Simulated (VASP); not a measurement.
Here is a VASP 6.6.1 calculation.

INCAR

```
ALGO = Normal
EDIFF = 1E-6
ENCUT = 520
GGA = PE
GGA_COMPAT = False
ISIF = 2
ISMEAR = -1
LASPH = True
LCHARG = True
LELF = True
LREAL = False
LVHAR = True
LWAVE = False
NBANDS = 130
NELM = 120
PREC = Accurate
SIGMA = 0.15
```

Contents of KPOINTS:

```
k-points
0
Gamma
  2 2 2
```

The input POSCAR:

```
W16F
1.0
    6.3200000000      0.0000000000      0.0000000000
    0.0000000000      6.3200000000      0.0000000000
    0.0000000000      0.0000000000      6.3200000000
W F
16 1
Direct
    0.0277675099      0.0001067304      0.0210929712
    0.4711644290      0.0001013738      0.0214914554
    0.0012064472      0.5001096870      0.0009388534
    0.0016115714      0.0001200930      0.4969095854
    0.2494928450      0.2552251852      0.2540281659
    0.4979242145      0.5001078827      0.0010112342
    0.4974820707      0.0001191731      0.4968616303
    0.7495804330      0.2521615050      0.2521909686
    0.0047207359      0.5001494317      0.4950889848
    0.2494902688      0.7449980639      0.2540364238
    0.2496124954      0.2517404445      0.7481141398
    0.4945057321      0.5001465517      0.4951016172
    0.7495794598      0.7480957256      0.2521814430
    0.7496302817      0.2785113259      0.7279266646
    0.2496101615      0.7485046747      0.7481399094
    0.7496229210      0.7218028389      0.7280590573
    0.7492100230      0.0002339128      0.8743541956
```

Potentials or basis: VASP PAW PBE potentials, release 64 (W_sv, F).

Command:

```bash
$ cat potpaw_PBE.64/W_sv/POTCAR potpaw_PBE.64/F/POTCAR > POTCAR
$ mpirun -np 1 vasp_std > vasp.out
```

**Question.** What does it give for the band gap on the k mesh?

**Answer.** Zero (an odd number of electrons rules out a gap without spin polarisation).

**Question.** Predict the largest force.

**Answer.** 0.138 eV/Å.

**Question.** Predict the pressure.

**Answer.** 21.2 GPa.

Forces in eV/Å, atoms in the order of the input:
```
W    0.103  0.001  0.047
W   -0.117  0.001  0.041
W    0.015  0.001  0.003
W   -0.011  0.000 -0.005
W    0.001  0.011  0.022
W   -0.015  0.001  0.000
W    0.013  0.000  0.001
W    0.000 -0.005  0.011
W    0.004  0.000 -0.020
W    0.001 -0.011  0.021
W   -0.002  0.015  0.002
W   -0.008  0.000 -0.022
W    0.000  0.004  0.012
W   -0.002  0.122 -0.064
W   -0.001 -0.015  0.001
W   -0.002 -0.118 -0.067
F    0.020 -0.006  0.017
```

Caveat: the k points lie up to 0.50 Å⁻¹ apart, too coarse for converged energies and pressures of a metal; spin-orbit coupling is left out, which moves the levels of the heavy elements.

Cost: the PBE single point behind this (17 atoms in its input) took 8.4 min of wall time on one MPI rank of virtual AMD Turin. The host was shared, so the time is rough.
